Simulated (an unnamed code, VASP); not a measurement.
Two plane-wave programs on W

INCAR

```
ALGO = Fast ; EDIFF = 1E-6
ENCUT = 520 ; GGA = PS
ISIF = 2 ; ISMEAR = 0
LASPH = T ; LCHARG = F
LREAL = F ; LWAVE = F
NBANDS = 13 ; NELM = 80
PREC = Accurate ; SIGMA = 0.15
```

File KPOINTS:

```
k-points
0
Gamma
  26 26 26
```

Contents of POSCAR:

```
W
1.0
   -1.5298647342      1.5298647342      1.5535224363
    1.5298647342     -1.5298647342      1.5535224363
    1.5298647342      1.5298647342     -1.5535224363
W
1
Direct
    0.0000000000      0.0000000000      0.0000000000
```

Input for the unnamed code:

```yaml
crystal:
  lattice:
    - [-1.5298647342, 1.5298647342, 1.5535224363]
    - [1.5298647342, -1.5298647342, 1.5535224363]
    - [1.5298647342, 1.5298647342, -1.5535224363]
  atoms:
    - { symbol: W, position: [0.0, 0.0, 0.0] }
basis:
  ecutwfc: 420
kpoints:
  mp_grid: { grid: [26, 26, 26] }
hamiltonian:
  xc: pbesol
scf:
  occupations: { method: gaussian, width: 0.15 }
output:
  forces: true
  stress: true
  eigenvalues: true
```

Change from the starting cell: strain -0.030 along x and y, -0.015 along z, atoms carried along.

Alike in both runs: task single point; functional PBEsol; k mesh 26 × 26 × 26; occupations gaussian, width 0.15 eV; no spin polarisation.

|  | VASP | unnamed code |
| --- | --- | --- |
| version | VASP 6.6.1 | unnamed code |
| potentials or method | VASP PAW PBE potentials, release 64 (W_sv) | scalar-relativistic, plane waves, PAW |
| plane-wave cutoff (eV) | 520 | 420 |
| valence electrons in the cell | 14 | 14 |

The unnamed code gave:

| Quantity | Value |
| --- | --- |
| gap on the k mesh at the Fermi level (eV) | none |
| pressure (GPa) | 28.7 |
| traceless stress, the component that is largest in VASP (GPa) | -4.12 |

Question: Estimate VASP's values.

Answer: gap on the k mesh at the Fermi level (eV): none; pressure (GPa): 29.9; traceless stress, the component that is largest in VASP (GPa): -4.13.

VASP's potentials were made for PBE, not for PBEsol. A gap of «none» marks a metal or a gap that the smearing closes. Both programs put the cell under a high pressure, so it lies far from rest at this level. The functional is the same, so the differences come from potentials, cutoffs and numerics.

Spin-orbit coupling is off throughout.

How long it took:

- unnamed code: 15 s of wall time on 2 threads of an Intel Xeon at 2.5 GHz (Skylake/Cascade Lake), started by `dft run input.yaml --threads 2 --pin off --max-ram 5120MiB --backend cpu --events-out ev --progress --plain --runs-dir out`.

Each run was timed once on a shared host, so it is rough. A run may also have computed things that aren't shown. The unnamed code was a development build. These times show the scale of the cost.
